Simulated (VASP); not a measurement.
Ti:

```
CELL_PARAMETERS angstrom
4.10915 0.00000 0.00000
0.00000 4.10915 0.00000
0.00000 0.00000 4.10915
ATOMIC_POSITIONS crystal
Ti 0.03000 0.03000 0.03000
Ti 0.47000 0.97000 0.53000
Ti 0.53000 0.47000 0.97000
Ti 0.97000 0.53000 0.47000
```

| Property | Result |
| --- | --- |
| Program | VASP 6.6.1 |
| Task | relaxation of cell and atoms |
| Functional | PBE |
| Potentials or basis | VASP PAW PBE potentials, release 64 (Ti_sv) |
| Cutoff | 550 eV |
| k mesh | 4 × 4 × 4 |
| Occupations | gaussian, width 0.1 eV |
| Spin | no spin polarisation |

At the start: pressure 1.8 GPa; volume 17.35 Å³/atom.

Task: Where does the relaxation end?

Result: Over 5 steps the energy falls by 157.3 meV/atom and the volume is 17.33 Å³/atom (-0.1 %); space group P2_13 (No. 198, to 0.1 Å) before, Fm-3m (No. 225, to 0.1 Å).

The path:
```tsv
step	energy change (eV)	largest force (eV/Å)	pressure (GPa)	volume (Å³)
1	0.0000	1.4592	1.76	69.38
2	-0.3396	0.9667	-2.07	71.31
3	-0.5099	0.3000	-6.08	73.93
4	-0.6105	0.0895	2.93	67.60
5	-0.6294	0.0207	0.11	69.34
```

Final structure:
```xyz
4
Lattice="4.1082 0.0000 0.0000 0.0000 4.1082 0.0000 0.0000 0.0000 4.1082" Properties=species:S:1:pos:R:3 pbc="T T T"
Ti    0.0021    0.0021    0.0021
Ti    2.0520    4.1061    2.0562
Ti    2.0562    2.0520    4.1061
Ti    4.1061    2.0562    2.0520
```

Caveat: the k points lie up to 0.38 Å⁻¹ apart in the final cell, too coarse for converged energies and pressures of a metal.

Time and hardware: the PBE cell relaxation behind this (4 atoms in its input) took 85 s of wall time on 4 MPI ranks of AMD EPYC 7R13 (Zen 3). The command was `mpirun -np 4 vasp_std > vasp.out`. The host was shared, so the time is rough.
